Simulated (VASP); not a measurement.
# SnTe in VASP: notebook, part 2 of 2

VASP 6.6.1. The steps go on from the part before.

**4. Single point, PBE+D4**

INCAR reads:

```
ALGO     = Normal         # electronic algorithm
EDIFF    = 1E-6           # SCF threshold, eV
ENCUT    = 500            # plane-wave cutoff, eV
GGA      = PE             # functional
GGA_COMPAT= False        
ISIF     = 2              # what is computed and relaxed
ISMEAR   = 1              # smearing method
IVDW     = 13             # dispersion correction
LASPH    = True           # aspherical terms in the spheres
LCHARG   = True           # write CHGCAR
LELF     = True           # ELF
LREAL    = False          # projectors in reciprocal space
LVHAR    = True         
LWAVE    = False          # write WAVECAR
NBANDS   = 17             # bands
NELM     = 120            # most SCF steps
PREC     = Accurate       # precision mode
SIGMA    = 0.0126         # smearing width, eV
```

KPOINTS reads:

```
k-points
0
Gamma
  4 4 4
```

POSCAR reads:

```
SnTe
1.0
    0.0000000000      3.1508500000      3.1508500000
    3.1508500000      0.0000000000      3.1508500000
    3.1508500000      3.1508500000      0.0000000000
Sn Te
1 1
Direct
    0.0035445948     -0.0006412420     -0.0004389350
    0.4967023600      0.5005965662      0.5004083542
```

Potentials or basis: VASP PAW PBE potentials, release 64 (Sn_d, Te).

Launch:

```
> cat potpaw_PBE.64/Sn_d/POTCAR potpaw_PBE.64/Te/POTCAR > POTCAR
> mpirun -np 1 vasp_std > vasp.out
```

OUTCAR:

```text
EDIFF = 1E-6
   ENCUT = 500
   GGA = PE
   ISIF = 2
   ISMEAR = 1
   IVDW = 13
   LASPH = True
   LREAL = False
   NELM = 120
   PREC = Accurate

 ion  position               nearest neighbor table
   1  0.004  0.999  1.000-   2 3.13   2 3.13   2 3.14   2 3.16   2 3.17   2 3.17
   2  0.497  0.501  0.500-   1 3.13   1 3.13   1 3.14   1 3.16   1 3.17   1 3.17

  LATTYP: Found a face centered cubic cell.
 ALAT       =     6.3017000000

  Lattice vectors:

 A1 = (   0.0000000000,   3.1508500000,   3.1508500000)
 A2 = (   3.1508500000,   0.0000000000,   3.1508500000)
 A3 = (   3.1508500000,   3.1508500000,   0.0000000000)

Analysis of symmetry for initial positions (statically):
=====================================================================
 Subroutine PRICEL returns:
 Original cell was already a primitive cell.

 Routine SETGRP: Setting up the symmetry group for a
 face centered cubic supercell.

 Subroutine GETGRP returns: Found  1 space group operations
 (whereof  1 operations were pure point group operations)
 out of a pool of 48 trial point group operations.

The static configuration has the point symmetry C_1 .

Analysis of symmetry for dynamics (positions and initial velocities):
[... 159 lines left out ...]
 E-fermi :   7.0267     XC(G=0):  -9.5167

 val. band max:        6.9440689081   @ k =   0.0000   0.0000   0.5000
 cond. band min:       7.0363705067   @ k =   0.0000   0.0000   0.5000
 fundamental gap:      0.0923015987
 Fermi energy:         7.0266674333

 k-point     1 :       0.0000    0.0000    0.0000
  band No.  band energies     occupation
      1     -15.0006      2.00000
      2     -15.0003      2.00000
      3     -14.9932      2.00000
      4     -14.9929      2.00000
      5     -14.9923      2.00000
      6      -5.8791      2.00000
[... 457 lines left out ...]
      4     -14.9858      2.00000
      5     -14.9844      2.00000
      6      -4.4751      2.00000
[... 9 lines left out ...]
     16      16.0980      0.00000
     17      16.9973      0.00000

 [... further k-points ...]

------------------------ aborting loop because EDIFF is reached ----------------------------------------

  DFT-D4 for vdW energy calculation

  Edisp (eV):   -0.88084

  FORCE on cell =-STRESS in cart. coord.  units (eV):
  Direction    XX          YY          ZZ          XY          YZ          ZX
  --------------------------------------------------------------------------------------
  -------------------------------------------------------------------------------------
  Total      -0.24082    -0.24119    -0.24111     0.00116     0.00475     0.00251
  in kB      -6.16728    -6.17671    -6.17470     0.02976     0.12170     0.06439
  external pressure =       -6.17 kB  Pullay stress =        0.00 kB

 VOLUME and BASIS-vectors are now :
 -----------------------------------------------------------------------------
  energy-cutoff  :      500.00
  volume of cell :       62.56
      direct lattice vectors                 reciprocal lattice vectors
     0.000000000  3.150850000  3.150850000    -0.158687338  0.158687338  0.158687338
     3.150850000  0.000000000  3.150850000     0.158687338 -0.158687338  0.158687338
     3.150850000  3.150850000  0.000000000     0.158687338  0.158687338 -0.158687338

 POSITION                                       TOTAL-FORCE (eV/Angst)
 -----------------------------------------------------------------------------------
      6.29830      3.16064      3.16000        -0.014114      0.046035      0.042246
      3.15402      3.14175      3.14234         0.014114     -0.046035     -0.042246
 -----------------------------------------------------------------------------------
    total drift:                                0.000111     -0.000323     -0.000325

  FREE ENERGIE OF THE ION-ELECTRON SYSTEM (eV)
  ---------------------------------------------------
  free  energy   TOTEN  =        -8.4240705533 eV

  energy  without entropy=       -8.4241062480  energy(sigma->0) =       -8.42408245
```

OSZICAR:

```text
N       E                     dE             d eps       ncg     rms          rms(c)
DAV:   1     0.122036993700E+03    0.12204E+03   -0.93229E+03  1233   0.132E+03
DAV:   2     0.369829757998E+01   -0.11834E+03   -0.11509E+03  1288   0.321E+02
DAV:   3    -0.726697668997E+01   -0.10965E+02   -0.10903E+02  1524   0.881E+01
DAV:   4    -0.757949716655E+01   -0.31252E+00   -0.31236E+00  1506   0.154E+01
DAV:   5    -0.759191843747E+01   -0.12421E-01   -0.12421E-01  1837   0.294E+00    0.606E+00
DAV:   6    -0.754308511718E+01    0.48833E-01   -0.11381E-01  1707   0.240E+00    0.387E+00
DAV:   7    -0.754390035888E+01   -0.81524E-03   -0.52820E-02  1596   0.125E+00    0.696E-01
DAV:   8    -0.754311896087E+01    0.78140E-03   -0.85847E-03  1619   0.736E-01    0.196E-01
DAV:   9    -0.754324372613E+01   -0.12477E-03   -0.51934E-04  1699   0.210E-01    0.953E-02
DAV:  10    -0.754323396444E+01    0.97617E-05   -0.69726E-05  1635   0.797E-02    0.384E-02
DAV:  11    -0.754323434280E+01   -0.37836E-06   -0.13537E-05  1640   0.317E-02    0.484E-03
DAV:  12    -0.754323433538E+01    0.74206E-08   -0.65113E-07   964   0.961E-03
   1 F= -.84240706E+01 E0= -.84240825E+01  d E =0.356947E-04
```

Run time: 19 s. Hardware: 1 thread of Intel Xeon 8481C, shared host; peak memory 0.19 GiB.

What came out:

* Free energy: -8.4241 eV
* Pressure: -0.6 GPa
* Largest force: 0.064 eV/Å
* Band gap on the k mesh: 0.09 eV
* Dispersion energy per atom: -0.440 eV

Forces in eV/Å, atoms in the order of the input:
```
Sn  -0.014  0.046  0.042
Te   0.014 -0.046 -0.042
```

Caveat: the k points lie up to 0.43 Å⁻¹ apart; semilocal functionals underestimate gaps, and a narrow one can read as zero; spin-orbit coupling is left out, which moves the levels of the heavy elements. A k mesh can miss the band edges.

**5. Single point, PBE+D4**

INCAR reads:

```
PREC     = Accurate       # precision mode
ENCUT    = 500            # plane-wave cutoff, eV
EDIFF    = 1E-6           # SCF threshold, eV
ISMEAR   = 1              # smearing method
SIGMA    = 0.0127         # smearing width, eV
LREAL    = False          # projectors in reciprocal space
LASPH    = True           # aspherical terms in the spheres
NELM     = 120            # most SCF steps
ALGO     = Normal         # electronic algorithm
ISIF     = 2              # what is computed and relaxed
LWAVE    = False          # write WAVECAR
LCHARG   = False          # write CHGCAR
GGA      = PE             # functional
IVDW     = 13             # dispersion correction
NBANDS   = 17             # bands
GGA_COMPAT= False
```

KPOINTS reads:

```
regular mesh
0
Gamma
  4 4 4
```

POSCAR reads:

```
SnTe
1.0
    0.0000000000      3.1508500000      3.1508500000
    3.1508500000      0.0000000000      3.1508500000
    3.1508500000      3.1508500000      0.0000000000
Sn Te
1 1
Direct
    0.0026571398     -0.0004806967     -0.0003290520
    0.4975279854      0.5004472062      0.5003061268
```

Potentials or basis: VASP PAW PBE potentials, release 64 (Sn_d, Te).

Launch:

```
> cat potpaw_PBE.64/Sn_d/POTCAR potpaw_PBE.64/Te/POTCAR > POTCAR
> mpirun -np 1 vasp_std > vasp.out
```

OUTCAR:

```text
PREC = Accurate
   ENCUT = 500
   EDIFF = 1E-6
   ISMEAR = 1
   LREAL = False
   LASPH = True
   NELM = 120
   ISIF = 2
   GGA = PE
   IVDW = 13

 ion  position               nearest neighbor table
   1  0.003  1.000  1.000-   2 3.14   2 3.14   2 3.15   2 3.16   2 3.16   2 3.17
   2  0.498  0.500  0.500-   1 3.14   1 3.14   1 3.15   1 3.16   1 3.16   1 3.17

  LATTYP: Found a face centered cubic cell.
 ALAT       =     6.3017000000

  Lattice vectors:

 A1 = (   0.0000000000,   3.1508500000,   3.1508500000)
 A2 = (   3.1508500000,   0.0000000000,   3.1508500000)
 A3 = (   3.1508500000,   3.1508500000,   0.0000000000)

[... 664 lines left out ...]

  DFT-D4 for vdW energy calculation

  Edisp (eV):   -0.88083

  FORCE on cell =-STRESS in cart. coord.  units (eV):
  Direction    XX          YY          ZZ          XY          YZ          ZX
  --------------------------------------------------------------------------------------
  -------------------------------------------------------------------------------------
  Total      -0.24920    -0.24971    -0.24964     0.00059     0.01012     0.00146
  in kB      -6.38190    -6.39477    -6.39318     0.01518     0.25912     0.03738
  external pressure =       -6.39 kB  Pullay stress =        0.00 kB

 VOLUME and BASIS-vectors are now :
 -----------------------------------------------------------------------------
  energy-cutoff  :      500.00
  volume of cell :       62.56
      direct lattice vectors                 reciprocal lattice vectors
     0.000000000  3.150850000  3.150850000    -0.158687338  0.158687338  0.158687338
     3.150850000  0.000000000  3.150850000     0.158687338 -0.158687338  0.158687338
     3.150850000  3.150850000  0.000000000     0.158687338  0.158687338 -0.158687338

 POSITION                                       TOTAL-FORCE (eV/Angst)
 -----------------------------------------------------------------------------------
      6.29915      3.15819      3.15771        -0.011913      0.038067      0.035307
      3.15322      3.14403      3.14447         0.011913     -0.038067     -0.035307
 -----------------------------------------------------------------------------------
    total drift:                                0.000116     -0.000267     -0.000273

  FREE ENERGIE OF THE ION-ELECTRON SYSTEM (eV)
  ---------------------------------------------------
  free  energy   TOTEN  =        -8.4236771540 eV

  energy  without entropy=       -8.4237245032  energy(sigma->0) =       -8.42369294
```

OSZICAR:

```text
N       E                     dE             d eps       ncg     rms          rms(c)
DAV:   1     0.121997979982E+03    0.12200E+03   -0.93227E+03  1233   0.132E+03
DAV:   2     0.364282626004E+01   -0.11836E+03   -0.11520E+03  1296   0.321E+02
DAV:   3    -0.726547930815E+01   -0.10908E+02   -0.10845E+02  1513   0.879E+01
DAV:   4    -0.757887389005E+01   -0.31339E+00   -0.31321E+00  1497   0.154E+01
DAV:   5    -0.759139026821E+01   -0.12516E-01   -0.12516E-01  1812   0.295E+00    0.610E+00
DAV:   6    -0.754270561438E+01    0.48685E-01   -0.11352E-01  1699   0.240E+00    0.390E+00
DAV:   7    -0.754353380733E+01   -0.82819E-03   -0.52950E-02  1626   0.126E+00    0.678E-01
DAV:   8    -0.754272405913E+01    0.80975E-03   -0.85792E-03  1621   0.738E-01    0.196E-01
DAV:   9    -0.754285327734E+01   -0.12922E-03   -0.51727E-04  1692   0.206E-01    0.891E-02
DAV:  10    -0.754284360080E+01    0.96765E-05   -0.63619E-05  1645   0.762E-02    0.382E-02
DAV:  11    -0.754284401597E+01   -0.41517E-06   -0.11762E-05  1580   0.288E-02    0.398E-03
DAV:  12    -0.754284392001E+01    0.95963E-07   -0.49228E-07  1017   0.776E-03
   1 F= -.84236772E+01 E0= -.84236929E+01  d E =0.473491E-04
```

Wall time 15 s (1 thread of Intel Xeon 8481C, shared host); peak memory 0.2 GiB.

What came out:

```
Free energy                : -8.4237 eV
Pressure                   : -0.6 GPa
Largest force              : 0.053 eV/Å
Band gap on the k mesh     : 0.09 eV
Dispersion energy per atom : -0.440 eV
```

Forces in eV/Å, atoms in the order of the input:
```
Sn  -0.012  0.038  0.035
Te   0.012 -0.038 -0.035
```

Levels at points of the mesh, in eV from the valence-band top:
```tsv
k point	band 6	band 7	band 8	band 9	band 10	band 11	band 12	band 13	band 14	band 15
(0.00, 0.00, 0.00)	-12.82	-4.70	-2.16	-2.16	-2.16	3.34	3.34	3.34	4.75	4.75
(0.50, 0.00, 0.00)	-11.55	-8.34	-1.82	-1.82	-0.01	0.10	0.36	0.36	7.76	8.76
(0.00, 0.50, 0.00)	-11.55	-8.35	-1.82	-1.82	0.00	0.09	0.36	0.36	7.76	8.76
(0.00, 0.00, 0.50)	-11.55	-8.35	-1.82	-1.82	0.00	0.09	0.36	0.36	7.76	8.76
(0.50, 0.50, 0.50)	-11.55	-8.34	-1.82	-1.82	-0.01	0.10	0.36	0.36	7.76	8.76
(0.50, 0.50, 0.00)	-11.25	-6.48	-5.59	-3.75	-3.75	2.16	4.92	4.92	6.37	8.99
(0.00, 0.50, 0.50)	-11.25	-6.48	-5.59	-3.76	-3.75	2.16	4.92	4.92	6.37	8.99
(0.50, 0.00, 0.50)	-11.25	-6.48	-5.59	-3.75	-3.75	2.16	4.92	4.92	6.37	8.99
```

Caveat: the k points lie up to 0.43 Å⁻¹ apart; semilocal functionals underestimate gaps, and a narrow one can read as zero; spin-orbit coupling is left out, which moves the levels of the heavy elements. A k mesh can miss the band edges.

**6. The runs side by side**

| cell | smearing | gap on the mesh (eV) | pressure (GPa) | largest force (eV/Å) |
| --- | --- | --- | --- | --- |
| as given, atomic positions A | methfessel-paxton 0.0127 eV | 0.09 | -0.6 | 0.06 |
| as given, atomic positions B | methfessel-paxton 0.0127 eV | 0.09 | -0.7 | 0.03 |
| as given, atomic positions C | methfessel-paxton 0.0126 eV | 0.09 | -0.6 | 0.06 |
| as given, atomic positions D | methfessel-paxton 0.0127 eV | 0.09 | -0.6 | 0.05 |

Alike in all rows: task single point; level PBE+D4; potentials or basis VASP PAW PBE potentials, release 64 (Sn_d, Te); no spin polarisation; k mesh 4 × 4 × 4; cutoff (eV) 500.

Caveats: all runs use coarse meshes; semilocal functionals underestimate gaps, and a narrow one can read as zero; spin-orbit coupling is left out, which moves the levels of the heavy elements.

Absolute energies hang on the potentials; compare differences alone.
